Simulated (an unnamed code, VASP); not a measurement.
# SiC in VASP and in the unnamed code

INCAR

```
PREC = Accurate
ENCUT = 520
EDIFF = 1E-7
ISMEAR = 0
SIGMA = 0.02
LREAL = False
LASPH = True
NELM = 120
ALGO = Normal
ISIF = 2
LWAVE = False
LCHARG = False
IBRION = 2
NSW = 60
EDIFFG = -0.002
GGA_COMPAT = False
NELMIN = 4
```

KPOINTS

```
regular mesh
0
Gamma
  10 10 10
```

Contents of POSCAR:

```
SiC
1.0
   -0.0139396000      2.1722391972      2.1861787971
    2.1722391972     -0.0139396000      2.1861787971
    2.1582995972      2.1582995972      0.0000000000
Si C
1 1
Direct
   -0.0002401390     -0.0002401390      0.0002401390
    0.2502401390      0.2502401390      0.2497598610
```

Input for the unnamed code:

```yaml
crystal:
  lattice:
    - [-0.0139396, 2.1722391972, 2.1861787971]
    - [2.1722391972, -0.0139396, 2.1861787971]
    - [2.1582995972, 2.1582995972, 0.0]
  atoms:
    - { symbol: Si, position: [-0.000240139, -0.000240139, 0.000240139] }
    - { symbol: C, position: [0.250240139, 0.250240139, 0.249759861] }
basis:
  ecutwfc: 420
kpoints:
  mp_grid: { grid: [10, 10, 10] }
hamiltonian:
  xc: lda
  pseudopotentials: { kind: paw, paw: { folder: soft_1 } }
scf:
  occupations: { method: gaussian, width: 0.02 }
output:
  forces: true
  stress: true
  eigenvalues: true
relax:
  adjacent_minimum: "off"
  f_tol: 0.002
  max_steps: 40
```

Change from the starting cell: strained cell.

Alike in both runs: task relaxation of the atoms; functional LDA; k mesh 10 × 10 × 10; occupations gaussian, width 0.02 eV; no spin polarisation.

|  | VASP | unnamed code |
| --- | --- | --- |
| version | VASP 6.6.1 | unnamed code |
| potentials or method | VASP PAW LDA potentials, release 64 (Si, C), cutoff 520 eV | scalar-relativistic, plane waves, PAW |
| valence electrons in the cell | 8 | 8 |

The unnamed code gave:

```
gap on the k mesh at the Fermi level, each at its own relaxed structure (eV) : 1.22
```

Question: Which values does VASP return?

Answer: gap on the k mesh at the Fermi level, each at its own relaxed structure (eV): 1.20.

LDA's correlation is that of Perdew and Zunger in VASP and of Perdew and Wang (1992) in the unnamed code. The unnamed code's warnings: stress scf threshold loose.

How long it took:

|  | VASP | unnamed code |
| --- | --- | --- |
| wall time | not given | 3.6 s |
| run on | 1 core | 4 threads |
| processor | Intel Xeon 6975P-C (Granite Rapids) | Arm Neoverse V2 |
| launch command | `mpirun -np 1 vasp_std > vasp.out` | `dft run input.yaml --threads 4 --pin off --max-ram 10240MiB --backend cpu --events-out ev --progress --plain --runs-dir out` |

Each time is that of a single run on a shared host, so it is rough. The unnamed code's time covers its whole relaxation, of 4 steps. The unnamed code was a development build.
